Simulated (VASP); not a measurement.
# LiNb (P4/mmm) in VASP: single point with PBE

Aim: the single point of LiNb with PBE.

All numbers are computed with VASP 6.6.1; they aren't measurements. Logs are shortened: lines on timing, memory, paths and dates and some standing lists are left out, and cuts for length are marked.

## 1. The cell of the first run

The structure is tetragonal, space group P4/mmm (No. 123). The conventional cell has a = 2.817 Å, b = 2.817 Å, c = 3.692 Å, α = 90.00°, β = 90.00°, γ = 90.00°. Li (site symmetry 4/mmm) has 8 Nb at 2.72 Å and 6 Li at 2.82 to 3.69 Å within 3.7 Å. Nb (site symmetry 4/mmm) has 8 Li at 2.72 Å and 6 Nb at 2.82 to 3.69 Å within 3.7 Å.

## 2. Single point, PBE

The input, INCAR:

```
SYSTEM = LiNb
PREC     = Accurate       ! precision mode
ENCUT    = 750            ! plane-wave cutoff, eV
EDIFF    = 1E-6           ! SCF threshold, eV
ISMEAR   = 0              ! smearing method
SIGMA    = 0.1            ! smearing width, eV
LREAL    = .False.        ! projectors in reciprocal space
LASPH    = .True.         ! aspherical terms in the spheres
NELM     = 120            ! most SCF steps
ALGO     = Normal         ! electronic algorithm
ISIF     = 2              ! what is computed and relaxed
LWAVE    = .False.        ! write WAVECAR
LCHARG   = .False.        ! write CHGCAR
GGA      = PE             ! functional
NBANDS   = 15             ! bands
GGA_COMPAT= .False.
```

The input, KPOINTS:

```
Automatic mesh
0
Gamma
  6 6 6
  0 0 0
```

The input, POSCAR:

```
LiNb
1.0
    2.8165374820      0.0000000000      0.0000000000
    0.0000000000      2.8165374820      0.0000000000
    0.0000000000      0.0000000000      3.6916759139
Li Nb
1 1
Direct
    0.5000000000      0.5000000000      0.5000000000
    0.0000000000      0.0000000000      0.0000000000
```

Potentials or basis: VASP PAW PBE potentials, release 64 (Li_sv, Nb_sv).

On the command line:

```
cat potpaw_PBE.64/Li_sv/POTCAR potpaw_PBE.64/Nb_sv/POTCAR > POTCAR
mpirun -np 1 vasp_std > vasp.out
```

OUTCAR:

```text
SYSTEM = LiNb
   PREC = Accurate
   ENCUT = 750
   EDIFF = 1E-6
   ISMEAR = 0
   LREAL = .False.
   LASPH = .True.
   NELM = 120
   ISIF = 2
   GGA = PE

 ion  position               nearest neighbor table
   1  0.500  0.500  0.500-   2 2.72   2 2.72   2 2.72   2 2.72   2 2.72   2 2.72   2 2.72   2 2.72

   2  0.000  0.000  0.000-   1 2.72   1 2.72   1 2.72   1 2.72   1 2.72   1 2.72   1 2.72   1 2.72

  LATTYP: Found a simple tetragonal cell.
 ALAT       =     2.8165374820
 C/A-ratio  =     1.3107142857

  Lattice vectors:

 A1 = (   2.8165374820,   0.0000000000,   0.0000000000)
 A2 = (   0.0000000000,   2.8165374820,   0.0000000000)
 A3 = (   0.0000000000,   0.0000000000,   3.6916759139)

Analysis of symmetry for initial positions (statically):
=====================================================================
 Subroutine PRICEL returns:
 Original cell was already a primitive cell.

 Routine SETGRP: Setting up the symmetry group for a
 simple tetragonal supercell.

 Subroutine GETGRP returns: Found 16 space group operations
 (whereof 16 operations were pure point group operations)
 out of a pool of 16 trial point group operations.

The static configuration has the point symmetry D_4h.

Analysis of symmetry for dynamics (positions and initial velocities):
=====================================================================
 Subroutine PRICEL returns:
 Original cell was already a primitive cell.

 Routine SETGRP: Setting up the symmetry group for a
 simple tetragonal supercell.

 Subroutine GETGRP returns: Found 16 space group operations
 (whereof 16 operations were pure point group operations)
 out of a pool of 16 trial point group operations.

The dynamic configuration has the point symmetry D_4h.

 Subroutine INISYM returns: Found 16 space group operations
 (whereof 16 operations are pure point group operations),
 and found     1 'primitive' translations

----------------------------------------------------------------------------------------

                                     Primitive cell

  volume of cell :      29.2856

  direct lattice vectors                    reciprocal lattice vectors
     2.816537482  0.000000000  0.000000000     0.355045870  0.000000000  0.000000000
     0.000000000  2.816537482  0.000000000     0.000000000  0.355045870  0.000000000
     0.000000000  0.000000000  3.691675914     0.000000000  0.000000000  0.270879683

  length of vectors
     2.816537482  2.816537482  3.691675914     0.355045870  0.355045870  0.270879683

  position of ions in fractional coordinates (direct lattice)
     0.500000000  0.500000000  0.500000000
     0.000000000  0.000000000  0.000000000

  ion indices of the primitive-cell ions
   primitive index   ion index
                 1           1
                 2           2

----------------------------------------------------------------------------------------

 KPOINTS: Automatic mesh

Automatic generation of k-mesh.
 Grid dimensions read from file:
 generate k-points for:    6    6    6

 Generating k-lattice:

  Cartesian coordinates                     Fractional coordinates (reciprocal lattice)
     0.059174312  0.000000000  0.000000000     0.166666667  0.000000000  0.000000000
     0.000000000  0.059174312  0.000000000     0.000000000  0.166666667  0.000000000
     0.000000000  0.000000000  0.045146614     0.000000000  0.000000000  0.166666667

  Length of vectors
     0.059174312  0.059174312  0.045146614

  Shift w.r.t. Gamma in fractional coordinates (k-lattice)
     0.000000000  0.000000000  0.000000000

 Subroutine IBZKPT returns following result:
 ===========================================

 Found     40 irreducible k-points:

 Following reciprocal coordinates:
            Coordinates               Weight
  0.000000  0.000000  0.000000      1.000000
  0.166667  0.000000  0.000000      4.000000
  0.333333  0.000000  0.000000      4.000000
  0.500000  0.000000  0.000000      2.000000
  0.166667  0.166667  0.000000      4.000000
  0.333333  0.166667  0.000000      8.000000
[... 16 lines left out ...]
  0.333333  0.000000  0.333333      8.000000
  0.500000  0.000000  0.333333      4.000000
 [... further k-points ...]
   k-points           NKPTS =     40   k-points in BZ     NKDIM =     40   number of bands    NBANDS=     15
   number of dos      NEDOS =    301   number of ions     NIONS =      2
   total plane-waves  NPLWV =  28224
   dimension x,y,z NGX =    28 NGY =   28 NGZ =   36
   dimension x,y,z NGXF=    56 NGYF=   56 NGZF=   72
   ions per type =               1   1
   NGX,Y,Z   is equivalent  to a cutoff of  16.53, 16.53, 16.21 a.u.
   NGXF,Y,Z  is equivalent  to a cutoff of  33.05, 33.05, 32.42 a.u.
 SYSTEM =  LiNb
   PREC   = accura    normal or accurate (medium, high low for compatibility)
   ISTART =      0    job   : 0-new  1-cont  2-samecut
   ICHARG =      2    charge: 1-file 2-atom 10-const
   ISPIN  =      1    spin polarized calculation?
   LNONCOLLINEAR =      F non collinear calculations
   LSORBIT =      F    spin-orbit coupling
   LASPH  =      T    aspherical Exc in radial PAW
   ENCUT  =  750.0 eV  55.12 Ry    7.42 a.u.   6.29  6.29  8.24*2*pi/ulx,y,z
   NELM   =    120;   NELMIN=  2; NELMDL= -5     # of ELM steps
   EDIFF  = 0.1E-05   stopping-criterion for ELM
   LREAL  =      F    real-space projection
   EDIFFG = 0.1E-04   stopping-criterion for IOM
   NSW    =      0    number of steps for IOM
   IBRION =     -1    ionic relax: 0-MD 1-quasi-New 2-CG
   NFREE  =      0    steps in history (QN), initial steepest desc. (CG)
   ISIF   =      2    stress and relaxation
   ISYM   =      2    0-nonsym 1-usesym 2-fastsym
   POTIM  = 0.5000    time-step for ionic-motion
   TEBEG  =    0.0;   TEEND  =   0.0 temperature during run
   PSTRESS=    0.0 pullay stress
   NELECT =      16.0000    total number of electrons
   NUPDOWN=      -1.0000    fix difference up-down
   EMIN   =  10.00;   EMAX   =-10.00  energy-range for DOS
   EFERMI =   0.00;   METHOD = LEGACY
   ISMEAR =     0;   SIGMA  =   0.10  broadening in eV -4-tet -1-fermi 0-gaus
   EFERMI_NEDOS =   21; number of points for ismear=-14 and -15
   IALGO  =     38    algorithm
   IMIX   =      4    mixing-type and parameters
     AMIX     =   0.40;   BMIX     =  1.00
     AMIX_MAG =   1.60;   BMIX_MAG =  1.00
  volume/ion in A,a.u.               =      14.64        98.81
  Fermi-wavevector in a.u.,A,eV,Ry     =   1.338330  2.529077 24.369772  1.791128
  Thomas-Fermi vector in A             =   2.466809
   LORBIT       =      0    0 simple, 1 ext, 2 COOP (PROOUT), +10 PAW based schemes
   GGA     = PE    functional components
   LHFCALC =     F    Hartree Fock is set to
   AEXX    =    0.0000 exact exchange contribution
   IVDW    =     0    specifies the selected vdW correction
   LEPSILON=     F    determine dielectric tensor
   LRPA    =     F    only Hartree local field effects (RPA)
 non-spin polarized calculation
 Gauss-broadening in eV      SIGMA  =   0.10
  energy-cutoff  :      750.00
  volume of cell :       29.29
 maximum number of plane-waves:      1393
 NGX is ok and might be reduce to    28

 number of electron      15.9999999 magnetization

 Free energy of the ion-electron system (eV)
  ---------------------------------------------------
  ext. energy  EPLUGINS =         0.00000000
  ---------------------------------------------------
  free energy    TOTEN  =       -10.95187047 eV

  energy without entropy =      -10.93799666  energy(sigma->0) =      -10.94493357

 E-fermi :   7.6843     XC(G=0): -11.0639

 val. band max:        7.6752942486   @ k =   0.3333   0.3333   0.0000
 cond. band min:       7.6861354368   @ k =   0.3333   0.0000   0.3333
 fundamental gap:      0.0108411882
 Fermi energy:         7.6843186495

 k-point     1 :       0.0000    0.0000    0.0000
  band No.  band energies     occupation
      1     -46.8233      2.00000
      2     -36.7105      2.00000
      3     -22.8797      2.00000
      4     -22.3247      2.00000
      5     -22.3247      2.00000
      6       2.6386      2.00000
      7       5.5487      2.00000
      8       5.7532      2.00000
      9      10.8791      0.00000
     10      10.8791      0.00000
     11      11.7282      0.00000
     12      12.3297      0.00000
     13      18.3863      0.00000
     14      18.3863      0.00000
     15      21.5892      0.00000

 k-point     2 :       0.1667    0.0000    0.0000
  band No.  band energies     occupation
      1     -46.7920      2.00000
      2     -36.7067      2.00000
      3     -22.8485      2.00000
      4     -22.6009      2.00000
      5     -22.3005      2.00000
      6       3.2024      2.00000
      7       5.9010      2.00000
      8       6.3431      2.00000
      9       8.7967      0.00000
     10      10.9906      0.00000
     11      11.3806      0.00000
     12      13.9519      0.00000
     13      16.4468      0.00000
     14      19.4370      0.00000
     15      20.7095      0.00000

 k-point     3 :       0.3333    0.0000    0.0000
  band No.  band energies     occupation
      1     -46.7287      2.00000
      2     -36.6993      2.00000
      3     -23.1260      2.00000
      4     -22.7854      2.00000
      5     -22.2516      2.00000
      6       4.2243      2.00000
      7       6.4319      2.00000
      8       7.0360      2.00000
      9       7.9609      0.00009
     10       9.9962      0.00000
     11      11.2247      0.00000
     12      14.7431      0.00000
     13      16.4805      0.00000
     14      18.5884      0.00000
     15      21.5769      0.00000
[... 343 lines left out ...]
 k-point    23 :       0.3333    0.0000    0.3333
  band No.  band energies     occupation
      1     -46.7254      2.00000
      2     -36.6988      2.00000
      3     -23.1243      2.00000
      4     -22.8438      2.00000
      5     -22.2483      2.00000
      6       5.1652      2.00000
      7       5.9341      2.00000
      8       7.6861      0.97950
      9       8.2069      0.00000
     10      10.1199      0.00000
     11      10.7871      0.00000
     12      12.0250      0.00000
     13      17.3725      0.00000
     14      19.2562      0.00000
     15      22.0194      0.00000

 k-point    24 :       0.5000    0.0000    0.3333
  band No.  band energies     occupation
      1     -46.6935      2.00000
      2     -36.6940      2.00000
      3     -23.3755      2.00000
      4     -22.8129      2.00000
      5     -22.2238      2.00000
      6       5.4993      2.00000
      7       5.8587      2.00000
      8       7.5406      1.95791
      9       9.1332      0.00000
     10       9.5724      0.00000
     11      10.9797      0.00000
     12      12.3793      0.00000
     13      17.3917      0.00000
     14      18.4824      0.00000
     15      22.0563      0.00000

 [... further k-points ...]
[... 5 lines left out ...]
  --------------------------------------------------------------------------------------
  -------------------------------------------------------------------------------------
  Total        0.4830557      0.4830557      1.8344161      0.0000000      0.0000000      0.0000000
  in kB       26.4273219     26.4273219    100.3584142      0.0000000      0.0000000      0.0000000
  external PRESSURE =      51.0710193 kB  Pullay stress =       0.0000000 kB

 VOLUME and BASIS-vectors are now :
 -----------------------------------------------------------------------------
  energy-cutoff  :      750.00
  volume of cell :       29.29
      direct lattice vectors                 reciprocal lattice vectors
     2.816537482  0.000000000  0.000000000     0.355045870  0.000000000  0.000000000
     0.000000000  2.816537482  0.000000000     0.000000000  0.355045870  0.000000000
     0.000000000  0.000000000  3.691675914     0.000000000  0.000000000  0.270879683

 POSITION                                       TOTAL-FORCE (eV/Angst)
 -----------------------------------------------------------------------------------
      1.40827      1.40827      1.84584         0.000000      0.000000      0.000000
      0.00000      0.00000      0.00000         0.000000      0.000000      0.000000
 -----------------------------------------------------------------------------------
    total drift:                                0.000000      0.000000      0.000000

  FREE ENERGIE OF THE ION-ELECTRON SYSTEM (eV)
  ---------------------------------------------------
  free  energy   TOTEN  =       -10.9518704723 eV

  energy  without entropy=      -10.9379966598  energy(sigma->0) =      -10.94493357
```

Run time: 30 s. Hardware: 1 thread of Intel Xeon 8481C, shared host; peak memory 0.19 GiB.

What came out:

* Free energy: -10.9519 eV
* Pressure: 5.1 GPa
* Band gap on the k mesh: zero (bands 8 and 9 overlap by 0.90 eV)

Levels at points of the mesh, in eV from the Fermi level:
```tsv
k point	band 6	band 7	band 8	band 9	band 10	band 11
(0.00, 0.00, 0.00)	-5.05	-2.14	-1.93	3.19	3.19	4.04
(0.50, 0.00, 0.00)	-2.92	-1.29	-0.95	0.87	1.75	3.66
(0.50, 0.50, 0.00)	-3.17	0.11	0.11	0.45	2.73	2.73
(0.00, 0.00, 0.50)	-4.16	-1.97	-1.03	2.11	2.38	2.38
(0.50, 0.00, 0.50)	-2.40	-1.54	0.77	1.55	1.93	3.18
(0.50, 0.50, 0.50)	-3.37	-1.91	-1.91	3.71	6.57	6.94
```

Caveat: the k points lie up to 0.37 Å⁻¹ apart, too coarse for converged energies and pressures of a metal.
